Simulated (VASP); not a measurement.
SiO2, 6 atoms in the cell. Symmetry: I-42d, No. 122, tetragonal system. The conventional cell has a = 4.947 Å, b = 4.947 Å, c = 7.313 Å, α = 90.00°, β = 90.00°, γ = 90.00°. Within 2.1 Å of Si (site symmetry -4) lie 4 O at 1.61 Å. Within 2.1 Å of O (site symmetry 2) lie 2 Si at 1.61 Å. 

```yaml
Program: VASP 6.6.1
Task: single point
Functional: r2SCAN
Potentials_or_basis: VASP PAW PBE potentials, release 64 (Si, O)
Cutoff: 520 eV
k_mesh: 8 × 8 × 8
Occupations: gaussian, width 0.02 eV
Spin: no spin polarisation
Dipole_correction: no
Further_INCAR_settings: ALGO = Normal; EDIFF = 1e-07; NBANDS = 25
```

Potentials or basis: VASP PAW PBE potentials, release 64 (Si, O).

Launch:

```console
$ cat potpaw_PBE.64/Si/POTCAR potpaw_PBE.64/O/POTCAR > POTCAR
$ cp INCAR.step1 INCAR
$ mpirun -np 1 vasp_std > vasp.out
$ cp INCAR.step2 INCAR
$ mpirun -np 1 vasp_std > vasp.out
```

Hardware: 1 thread of Intel(R) Xeon(R) Platinum 8259CL CPU @ 2.50GHz (Skylake/Cascade Lake), with other jobs on the host.

Q: Estimate the wall time of this run.

A: It took 8.8 min on 1 thread of Intel(R) Xeon(R) Platinum 8259CL CPU @ 2.50GHz (Skylake/Cascade Lake) (shared host), peak memory 0.3 GiB. Counts: k points 59.
